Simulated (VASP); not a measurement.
# FeGe (P6/mmm) in VASP: further runs

The runs below take FeGe through single point, with PBEsol.

Program: VASP 6.6.1. These are calculated values, not measurements. Logs are shortened: lines on timing, memory, paths and dates and some standing lists are left out, and cuts for length are marked.

### 1 The cell of the first run

Symmetry: P6/mmm, No. 191, hexagonal system. The conventional cell has a = 4.998 Å, b = 4.998 Å, c = 4.116 Å, α = 90.00°, β = 90.00°, γ = 120.00°. Ge (site symmetry -6m2) has 6 Fe at 2.51 Å and 3 Ge at 2.89 Å within 3.3 Å. Within 3.3 Å of Ge (site symmetry 6/mmm) lie 6 Fe at 2.50 Å. Fe (site symmetry mmm) has 6 Ge at 2.50 to 2.51 Å and 4 Fe at 2.50 Å within 3.3 Å.

### 2 Single point, PBEsol, collinear spin, ferromagnetic start

INCAR reads:

```
SYSTEM = FeGe
PREC = Accurate
ENCUT = 520
EDIFF = 1E-6
ISMEAR = -1
SIGMA = 0.05
LREAL = .False.
LASPH = .True.
NELM = 150
ALGO = Normal
ISIF = 2
LWAVE = .False.
LCHARG = .False.
ISPIN = 2
MAGMOM = 0 0 0 3 3 3
LORBIT = 11
LMAXMIX = 4
GGA = PS
NBANDS = 46
```

KPOINTS reads:

```
Automatic mesh
0
Gamma
  6 6 7
  0 0 0
```

POSCAR reads:

```
FeGe
1.0
    4.9976023358      0.0000000000      0.0000000000
   -2.4988011679      4.3280505808      0.0000000000
    0.0000000000      0.0000000000      4.1157613500
Ge Fe
3 3
Direct
    0.6666666667      0.3333333333      0.5000000000
    0.3333333333      0.6666666667      0.5000000000
    0.0000000000      0.0000000000      0.0000000000
    0.0000000000      0.5000000000      0.0000000000
    0.5000000000      0.5000000000      0.0000000000
    0.5000000000      0.0000000000      0.0000000000
```

Potentials or basis: VASP PAW PBE potentials, release 64 (Ge_d, Fe).

On the command line:

```bash
> cat potpaw_PBE.64/Ge_d/POTCAR potpaw_PBE.64/Fe/POTCAR > POTCAR
> mpirun -np 1 vasp_std > vasp.out
```

OUTCAR:

```text
SYSTEM = FeGe
   PREC = Accurate
   ENCUT = 520
   EDIFF = 1E-6
   ISMEAR = -1
   LREAL = .False.
   LASPH = .True.
   NELM = 150
   ISIF = 2
   ISPIN = 2
   LORBIT = 11
   GGA = PS

 ion  position               nearest neighbor table
   1  0.667  0.333  0.500-   6 2.51   6 2.51   4 2.51   4 2.51   5 2.51   5 2.51   2 2.89   2 2.89
                             2 2.89
   2  0.333  0.667  0.500-   6 2.51   6 2.51   4 2.51   4 2.51   5 2.51   5 2.51   1 2.89   1 2.89
                             1 2.89
   3  0.000  0.000  0.000-   4 2.50   5 2.50   4 2.50   5 2.50   6 2.50   6 2.50
   4  0.000  0.500  0.000-   3 2.50   6 2.50   3 2.50   6 2.50   5 2.50   5 2.50   2 2.51   2 2.51
                             1 2.51   1 2.51
   5  0.500  0.500  0.000-   3 2.50   6 2.50   6 2.50   3 2.50   4 2.50   4 2.50   2 2.51   2 2.51
                             1 2.51   1 2.51
   6  0.500  0.000  0.000-   4 2.50   5 2.50   5 2.50   4 2.50   3 2.50   3 2.50   2 2.51   2 2.51
                             1 2.51   1 2.51

  LATTYP: Found a hexagonal cell.
 ALAT       =     4.9976023358
 C/A-ratio  =     0.8235471879

  Lattice vectors:

 A1 = (   4.9976023358,   0.0000000000,   0.0000000000)
 A2 = (  -2.4988011679,   4.3280505808,   0.0000000000)
 A3 = (   0.0000000000,   0.0000000000,   4.1157613500)

Analysis of symmetry for initial positions (statically):
=====================================================================
 Subroutine PRICEL returns:
 Original cell was already a primitive cell.

 Routine SETGRP: Setting up the symmetry group for a
 hexagonal supercell.

 Subroutine GETGRP returns: Found 24 space group operations
 (whereof 24 operations were pure point group operations)
 out of a pool of 24 trial point group operations.

The static configuration has the point symmetry D_6h.

Analysis of symmetry for dynamics (positions and initial velocities):
=====================================================================
 Subroutine PRICEL returns:
 Original cell was already a primitive cell.

 Routine SETGRP: Setting up the symmetry group for a
 hexagonal supercell.

 Subroutine GETGRP returns: Found 24 space group operations
 (whereof 24 operations were pure point group operations)
 out of a pool of 24 trial point group operations.

The dynamic configuration has the point symmetry D_6h.

Analysis of structural, dynamic, and magnetic symmetry:
=====================================================================
 Subroutine PRICEL returns:
 Original cell was already a primitive cell.

 Routine SETGRP: Setting up the symmetry group for a
 hexagonal supercell.

 Subroutine GETGRP returns: Found 24 space group operations
 (whereof 24 operations were pure point group operations)
 out of a pool of 24 trial point group operations.

The overall configuration has the point symmetry D_6h.

 Subroutine INISYM returns: Found 24 space group operations
 (whereof 24 operations are pure point group operations),
 and found     1 'primitive' translations

----------------------------------------------------------------------------------------

                                     Primitive cell

  volume of cell :      89.0234

  direct lattice vectors                    reciprocal lattice vectors
     4.997602336  0.000000000  0.000000000     0.200095953  0.115525452  0.000000000
    -2.498801168  4.328050581  0.000000000     0.000000000  0.231050904  0.000000000
     0.000000000  0.000000000  4.115761350     0.000000000  0.000000000  0.242968412

  length of vectors
     4.997602336  4.997602336  4.115761350     0.231050904  0.231050904  0.242968412

  position of ions in fractional coordinates (direct lattice)
     0.666666667  0.333333333  0.500000000
     0.333333333  0.666666667  0.500000000
     0.000000000  0.000000000  0.000000000
     0.000000000  0.500000000  0.000000000
     0.500000000  0.500000000  0.000000000
     0.500000000  0.000000000  0.000000000

  ion indices of the primitive-cell ions
   primitive index   ion index
                 1           1
                 2           2
                 3           3
                 4           4
                 5           5
                 6           6

----------------------------------------------------------------------------------------

 KPOINTS: Automatic mesh

Automatic generation of k-mesh.
 Grid dimensions read from file:
 generate k-points for:    6    6    7

 Generating k-lattice:

  Cartesian coordinates                     Fractional coordinates (reciprocal lattice)
     0.033349325  0.019254242  0.000000000     0.166666667  0.000000000  0.000000000
     0.000000000  0.038508484  0.000000000     0.000000000  0.166666667  0.000000000
     0.000000000  0.000000000  0.034709773     0.000000000  0.000000000  0.142857143

  Length of vectors
     0.038508484  0.038508484  0.034709773

  Shift w.r.t. Gamma in fractional coordinates (k-lattice)
     0.000000000  0.000000000  0.000000000

 Subroutine IBZKPT returns following result:
 ===========================================

 Found     28 irreducible k-points:

 Following reciprocal coordinates:
            Coordinates               Weight
  0.000000  0.000000  0.000000      1.000000
  0.166667  0.000000  0.000000      6.000000
  0.333333  0.000000  0.000000      6.000000
  0.500000  0.000000  0.000000      3.000000
  0.166667  0.166667  0.000000      6.000000
  0.333333  0.166667  0.000000     12.000000
[... 16 lines left out ...]
  0.166667  0.000000  0.428571     12.000000
  0.333333  0.000000  0.428571     12.000000
 [... further k-points ...]
   k-points           NKPTS =     28   k-points in BZ     NKDIM =     28   number of bands    NBANDS=     46
   number of dos      NEDOS =    301   number of ions     NIONS =      6
   total plane-waves  NPLWV =  51200
   dimension x,y,z NGX =    40 NGY =   40 NGZ =   32
   dimension x,y,z NGXF=    80 NGYF=   80 NGZF=   64
   ions per type =               3   3
   NGX,Y,Z   is equivalent  to a cutoff of  13.31, 13.31, 12.93 a.u.
   NGXF,Y,Z  is equivalent  to a cutoff of  26.61, 26.61, 25.85 a.u.
 SYSTEM =  FeGe
   PREC   = accura    normal or accurate (medium, high low for compatibility)
   ISTART =      0    job   : 0-new  1-cont  2-samecut
   ICHARG =      2    charge: 1-file 2-atom 10-const
   ISPIN  =      2    spin polarized calculation?
   LNONCOLLINEAR =      F non collinear calculations
   LSORBIT =      F    spin-orbit coupling
   LASPH  =      T    aspherical Exc in radial PAW
   ENCUT  =  520.0 eV  38.22 Ry    6.18 a.u.   9.29  9.29  7.65*2*pi/ulx,y,z
   NELM   =    150;   NELMIN=  2; NELMDL= -5     # of ELM steps
   EDIFF  = 0.1E-05   stopping-criterion for ELM
   LREAL  =      F    real-space projection
   EDIFFG = 0.1E-04   stopping-criterion for IOM
   NSW    =      0    number of steps for IOM
   IBRION =     -1    ionic relax: 0-MD 1-quasi-New 2-CG
   NFREE  =      0    steps in history (QN), initial steepest desc. (CG)
   ISIF   =      2    stress and relaxation
   ISYM   =      2    0-nonsym 1-usesym 2-fastsym
   POTIM  = 0.5000    time-step for ionic-motion
   TEBEG  =    0.0;   TEEND  =   0.0 temperature during run
   PSTRESS=    0.0 pullay stress
   NELECT =      66.0000    total number of electrons
   NUPDOWN=      -1.0000    fix difference up-down
   EMIN   =  10.00;   EMAX   =-10.00  energy-range for DOS
   EFERMI =   0.00;   METHOD = LEGACY
   ISMEAR =    -1;   SIGMA  =   0.05  broadening in eV -4-tet -1-fermi 0-gaus
   EFERMI_NEDOS =   21; number of points for ismear=-14 and -15
   IALGO  =     38    algorithm
   IMIX   =      4    mixing-type and parameters
     AMIX     =   0.40;   BMIX     =  1.00
     AMIX_MAG =   1.60;   BMIX_MAG =  1.00
  volume/ion in A,a.u.               =      14.84       100.13
  Fermi-wavevector in a.u.,A,eV,Ry     =   1.481681  2.799971 29.869943  2.195379
  Thomas-Fermi vector in A             =   2.595561
   LORBIT       =     11    0 simple, 1 ext, 2 COOP (PROOUT), +10 PAW based schemes
   GGA     = PS    functional components
   LHFCALC =     F    Hartree Fock is set to
   AEXX    =    0.0000 exact exchange contribution
   IVDW    =     0    specifies the selected vdW correction
   LEPSILON=     F    determine dielectric tensor
   LRPA    =     F    only Hartree local field effects (RPA)
 spin polarized calculation
  energy-cutoff  :      520.00
  volume of cell :       89.02
 maximum number of plane-waves:      2427
 NGX is ok and might be reduce to    40

 number of electron      65.9999997 magnetization       4.2563891

 Free energy of the ion-electron system (eV)
  ---------------------------------------------------
  ext. energy  EPLUGINS =         0.00000000
  ---------------------------------------------------
  free energy    TOTEN  =       -42.57808323 eV

  energy without entropy =      -42.53916297  energy(sigma->0) =      -42.55862310

 E-fermi :   6.5637     XC(G=0): -12.0852

 val. band max:        6.5508412147   @ k =   0.3333   0.1667   0.4286
 cond. band min:       6.5686589420   @ k =   0.3333   0.0000   0.2857
 fundamental gap:      0.0178177273
 Fermi energy:         6.5637141947

 spin component 1

 k-point     1 :       0.0000    0.0000    0.0000
  band No.  band energies     occupation
      1     -18.3195      1.00000
      2     -18.2452      1.00000
      3     -18.2452      1.00000
      4     -18.1503      1.00000
      5     -18.1503      1.00000
      6     -18.1198      1.00000
[... 37 lines left out ...]
     44      12.5501      0.00000
     45      13.4464      0.00000

 k-point     2 :       0.1667    0.0000    0.0000
  band No.  band energies     occupation
      1     -18.3188      1.00000
      2     -18.2452      1.00000
      3     -18.2449      1.00000
      4     -18.1571      1.00000
      5     -18.1535      1.00000
      6     -18.1204      1.00000
[... 1048 lines left out ...]
 k-point    24 :       0.3333    0.0000    0.4286
  band No.  band energies     occupation
      1     -18.3142      1.00000
      2     -18.2464      1.00000
      3     -18.2455      1.00000
      4     -18.1650      1.00000
      5     -18.1587      1.00000
      6     -18.1187      1.00000
[... 37 lines left out ...]
     44      14.2024      0.00000
     45      15.0870      0.00000

 [... further k-points ...]

 spin component 2

 k-point     1 :       0.0000    0.0000    0.0000
  band No.  band energies     occupation
      1     -18.3290      1.00000
      2     -18.2603      1.00000
      3     -18.2603      1.00000
      4     -18.1585      1.00000
      5     -18.1585      1.00000
      6     -18.1387      1.00000
[... 37 lines left out ...]
     44      13.3301      0.00000
     45      13.6252      0.00000

 k-point     2 :       0.1667    0.0000    0.0000
  band No.  band energies     occupation
      1     -18.3283      1.00000
      2     -18.2604      1.00000
      3     -18.2600      1.00000
      4     -18.1653      1.00000
      5     -18.1617      1.00000
      6     -18.1389      1.00000
[... 1048 lines left out ...]
 k-point    24 :       0.3333    0.0000    0.4286
  band No.  band energies     occupation
      1     -18.3237      1.00000
      2     -18.2615      1.00000
      3     -18.2606      1.00000
      4     -18.1733      1.00000
      5     -18.1671      1.00000
      6     -18.1376      1.00000
[... 37 lines left out ...]
     44      14.4446      0.00000
     45      15.3296      0.00000

 [... further k-points ...]

 [bands above 45 left out]

------------------------ aborting loop because EDIFF is reached ----------------------------------------

  FORCE on cell =-STRESS in cart. coord.  units (eV):
  Direction    XX          YY          ZZ          XY          YZ          ZX
  --------------------------------------------------------------------------------------
  -------------------------------------------------------------------------------------
  Total       -5.4509108     -5.4509108     -5.8579473      0.0000000      0.0000000      0.0000000
  in kB      -98.1014553    -98.1014553   -105.4269957      0.0000000      0.0000000      0.0000000
  external PRESSURE =    -100.5433021 kB  Pullay stress =       0.0000000 kB

 VOLUME and BASIS-vectors are now :
 -----------------------------------------------------------------------------
  energy-cutoff  :      520.00
  volume of cell :       89.02
      direct lattice vectors                 reciprocal lattice vectors
     4.997602336  0.000000000  0.000000000     0.200095953  0.115525452  0.000000000
    -2.498801168  4.328050581  0.000000000     0.000000000  0.231050904  0.000000000
     0.000000000  0.000000000  4.115761350     0.000000000  0.000000000  0.242968412

 POSITION                                       TOTAL-FORCE (eV/Angst)
 -----------------------------------------------------------------------------------
      2.49880      1.44268      2.05788        -0.000000      0.000000     -0.000000
     -0.00000      2.88537      2.05788        -0.000000     -0.000000      0.000000
      0.00000      0.00000      0.00000         0.000000      0.000000      0.000000
     -1.24940      2.16403      0.00000         0.000000      0.000000      0.000000
      1.24940      2.16403      0.00000         0.000000      0.000000      0.000000
      2.49880      0.00000      0.00000         0.000000      0.000000      0.000000
 -----------------------------------------------------------------------------------
    total drift:                               -0.000000      0.000000     -0.000000

  FREE ENERGIE OF THE ION-ELECTRON SYSTEM (eV)
  ---------------------------------------------------
  free  energy   TOTEN  =       -42.5780832329 eV

  energy  without entropy=      -42.5391629716  energy(sigma->0) =      -42.55862310

 total charge

# of ion       s       p       d       tot
------------------------------------------
    1        1.122   1.160  10.073  12.355
    2        1.122   1.160  10.073  12.355
    3        1.146   1.118  10.053  12.317
    4        0.429   0.545   6.395   7.369
    5        0.429   0.545   6.395   7.369
    6        0.429   0.545   6.395   7.369
--------------------------------------------------
tot          4.677   5.073  49.384  59.134

 magnetization (x)

# of ion       s       p       d       tot
------------------------------------------
    1       -0.007  -0.049   0.000  -0.056
    2       -0.007  -0.049   0.000  -0.056
    3       -0.002  -0.092   0.006  -0.088
    4        0.004   0.001   1.492   1.497
    5        0.004   0.001   1.492   1.497
    6        0.004   0.001   1.492   1.497
--------------------------------------------------
tot         -0.004  -0.186   4.481   4.291
```

Run time: 4.5 min. Hardware: 1 thread of Intel Xeon Platinum 8375C at 2.90GHz (Ice Lake), shared host; peak memory 0.35 GiB.

What came out:

```
Free energy                                           : -42.5781 eV
Pressure                                              : -10.1 GPa
Net moment                                            : 4.26 μB per cell
Site moments                                          : Ge -0.06, -0.09 (each value once); Fe +1.50 μB
Valence electrons inside the program's atomic spheres : Ge 12.36, 12.32 (each value once); Fe 7.37
```

Stress tensor (GPa, compression positive):
```
 -9.81   0.00   0.00
  0.00  -9.81   0.00
  0.00   0.00 -10.54
```

Caveat: the cell stands under tension; the PAW data sets were made with another functional, which shifts forces and pressure a little.

(Continued in part 2 of 2.)
